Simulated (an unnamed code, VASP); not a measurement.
One calculation of BaZrO3, two programs

```xyz
5
Lattice="4.2054 0.0000 0.0000 0.0000 4.2054 0.0000 0.0000 0.0000 4.2054" Properties=species:S:1:pos:R:3 pbc="T T T"
Ba    0.0000    0.0000    0.0000
Zr    2.1027    2.1027    2.1027
O     2.1027    2.1027    0.0000
O     2.1027    0.0000    2.1027
O     0.0000    2.1027    2.1027
```

Alike in both runs: task single point; functional PBE0; k mesh 4 × 4 × 4; no spin polarisation.

|  | VASP | unnamed code |
| --- | --- | --- |
| version | VASP 6.6.1 | unnamed code |
| potentials or method | VASP PAW PBE potentials, release 64 (Ba_sv, Zr_sv, O) | plane waves, PAW |
| plane-wave cutoff (eV) | 520 | 420 |
| occupations | gaussian, width 0.01 eV | fixed |
| valence electrons in the cell | 40 | 40 |

```tsv
	VASP	unnamed code	unnamed code less VASP
gap on the k mesh at the Fermi level (eV)	5.41	5.44	+0.030
pressure (GPa)	-0.6	-1.5	-0.92
```

The unnamed code's warnings: stress exchange threshold loose, stress scf threshold loose.

Spin-orbit coupling is off throughout.

Cost of the runs:

- unnamed code: 18 s of wall time on 1 NVIDIA H100 GPU, with 2 threads of an AMD EPYC 7R13 (Zen 3).

Each time is that of a single run on a host shared with other jobs, which can slow it. A time includes anything else that the run computed. The unnamed code was a development build.
